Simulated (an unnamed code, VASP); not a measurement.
# One calculation of GaN, two programs

```
CELL_PARAMETERS angstrom
3.10050 0.00000 0.00000
-1.55025 2.68511 0.00000
0.00000 0.00000 5.42430
ATOMIC_POSITIONS crystal
Ga 0.33333 0.66667 0.00000
Ga 0.66667 0.33333 0.50000
N 0.33333 0.66667 0.37500
N 0.66667 0.33333 0.87500
```

Change from the starting cell: strain -0.025 along x and y, +0.050 along z, atoms carried along.

Alike in both runs: task single point; functional r2SCAN; k mesh 12 × 12 × 6; occupations gaussian, width 0.05 eV; no spin polarisation.

```csv
,VASP,unnamed code
version,VASP 6.6.1,unnamed code
potentials or method,"VASP PAW PBE potentials, release 64 (Ga_d, N)","scalar-relativistic, plane waves, PAW"
plane-wave cutoff (eV),520,500
valence electrons in the cell,36,36
```

```csv
,VASP,unnamed code,unnamed code less VASP
gap on the k mesh at the Fermi level (eV),2.05,2.06,+0.010
least direct gap on the mesh (eV),2.05,2.06,+0.010
pressure (GPa),3.7,2.7,-1.05
"traceless stress, the component that is largest in VASP (GPa)",-18.10,-17.82,+0.283
rms of the force components (eV/Å),0.281,0.262,-0.0191
```

VASP's potentials were made for PBE, not for r2SCAN. Atom by atom the forces differ by 0.019 eV/Å (rms over components). With one functional, cell and mesh, what is left measures potentials, basis and numerics.

How long it took:

|  | VASP | unnamed code |
| --- | --- | --- |
| wall time | not given | 38 s |
| run on | 1 core | 1 thread |
| processor | Intel Xeon 6975P-C (Granite Rapids) | Intel Xeon at 2.5 GHz (Skylake/Cascade Lake) |
| launch command | `mpirun -np 1 vasp_std > vasp.out` | `dft run input.yaml --threads 1 --pin off --max-ram 2560MiB --backend cpu --events-out ev --progress --plain --runs-dir out` |

Each time is that of a single run on a shared host, so it is rough. A run may also have computed things that aren't shown. The unnamed code was a development build. These times show the scale of the cost.
